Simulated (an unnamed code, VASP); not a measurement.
# One calculation of BN, two programs

```
CELL_PARAMETERS angstrom
2.48834 0.00000 0.00000
-1.24417 2.15497 0.00000
0.00000 0.00000 6.49548
ATOMIC_POSITIONS crystal
B 0.33359 0.66641 0.25000
B 0.66641 0.33359 0.75000
N 0.33422 0.66578 0.75000
N 0.66578 0.33422 0.25000
```

Alike in both runs: task single point; functional PBE; k mesh 8 × 8 × 4; occupations fermi-dirac, width 0.01 eV; no spin polarisation.

```csv
,VASP,unnamed code
version,VASP 6.6.1,unnamed code
potentials or method,"VASP PAW PBE potentials, release 64 (B, N)",plane-wave PAW DFT
plane-wave cutoff (eV),600,420
valence electrons in the cell,16,16
```

```csv
,VASP,unnamed code,unnamed code less VASP
gap on the k mesh at the Fermi level (eV),4.23,4.24,+0.003
```

How long it took:

- unnamed code: 1.2 s of wall time on 8 threads of an Arm Neoverse V1, started by `dft run input.yaml --threads 8 --pin off --max-ram 18841MiB --backend cpu --events-out ev --progress --plain --runs-dir out`.

Each run was timed once on a shared host, so it is rough. A run may also have computed things that aren't shown. The unnamed code was a development build. These times show the scale of the cost.
